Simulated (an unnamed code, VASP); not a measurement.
One calculation of TaMnB4, two programs

```
Ta Mn B
1.0
     3.05183    0.00000    0.00000
    -1.52591    2.64296    0.00000
     0.00000    0.00000    6.28163
Ta Mn B
1 1 4
Direct
  0.00000 0.00000 0.50000
  0.00000 0.00000 0.00000
  0.33333 0.66667 0.76586
  0.33333 0.66667 0.23414
  0.66667 0.33333 0.76586
  0.66667 0.33333 0.23414
```

Alike in both runs: task single point; functional LDA; k mesh 12 × 12 × 6; occupations gaussian, width 0.2 eV; collinear spin.

```csv
,VASP,unnamed code
version,VASP 6.6.1,unnamed code
potentials or method,"VASP PAW LDA potentials, release 64 (Ta_pv, Mn_pv, B)","scalar-relativistic, plane waves, PAW"
plane-wave cutoff (eV),500,420
valence electrons in the cell,36,40
```

```tsv
	VASP	unnamed code	unnamed code less VASP
gap on the k mesh at the Fermi level (eV)	none	none	-
pressure (GPa)	-12.9	-13.5	-0.59
traceless stress, the component that is largest in VASP (GPa)	-1.67	-1.33	+0.337
rms of the force components (eV/Å)	0.035	0.015	-0.0197
net moment per atom (μB)	0.34	0.35	+0.008
size of the moment on the site where the two differ most (μB)	2.03	2.01	-0.024
```

LDA's correlation is that of Perdew and Zunger in VASP and of Perdew and Wang (1992) in the unnamed code. Site moments also hang on the region over which each program counts them. Atom by atom the forces differ by 0.020 eV/Å (rms over components). A gap of «none» marks a metal or a gap that the smearing closes. VASP's potentials hold 36 valence electrons a cell and the unnamed code's 40, so a difference there can come from the potentials and not from the codes.

Neither program's run includes spin-orbit coupling.

Time and hardware:

- unnamed code: 11 s of wall time on 1 thread of an Intel Xeon 6975P-C (Granite Rapids), started by `dft run input.yaml --threads 1 --pin off --max-ram 2560MiB --backend cpu --events-out ev --progress --plain --runs-dir out`.

Each time is that of a single run on a shared host, so it is rough. A run may also have computed things that aren't shown. The unnamed code was a development build. These times show the scale of the cost.
